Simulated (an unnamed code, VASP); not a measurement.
One calculation of Cr, two programs

```
Cr
1.0
     2.28222    0.00000    0.00000
     0.00000    2.28222    0.00000
     0.00000    0.00000    2.28222
Cr
1
Direct
  0.00000 0.00000 0.00000
```

Alike in both runs: functional LDA; k mesh 13 × 13 × 13; occupations fermi-dirac, width 0.1 eV; no spin polarisation.

The unnamed code relaxed the structure, and its values are those at the end. VASP's run is a single point on that final structure, the one shown.

|  | VASP | unnamed code |
| --- | --- | --- |
| version | VASP 6.6.1 | unnamed code |
| potentials or method | VASP PAW LDA potentials, release 64 (Cr_pv), cutoff 520 eV | plane waves (420 eV) with PAW, scalar-relativistic |
| valence electrons in the cell | 12 | 14 |

The unnamed code gave:

```
pressure (GPa) : 0.0
```

**Question.** Which values does VASP return?

**Answer.** Pressure (GPa): 0.4.

LDA's correlation is that of Perdew and Zunger in VASP and of Perdew and Wang (1992) in the unnamed code. VASP's potentials hold 12 valence electrons a cell and the unnamed code's 14, so a difference there can come from the potentials and not from the codes.

Cost of the runs:

|  | unnamed code | VASP |
| --- | --- | --- |
| wall time | 2.8 s | not given |
| run on | 2 threads | 1 core |
| processor | Intel Xeon Platinum 8375C (Ice Lake) | Intel Xeon 8259CL |
| launch command | `dft run input.yaml --threads 2 --pin off --max-ram 5120MiB --backend cpu --events-out ev --progress --plain --runs-dir out` | `mpirun -np 1 vasp_std > vasp.out` |

Each time is that of a single run on a host shared with other jobs, which can slow it. The unnamed code's time covers its whole relaxation, of 7 steps. The unnamed code was a development build. These times show the scale of the cost.
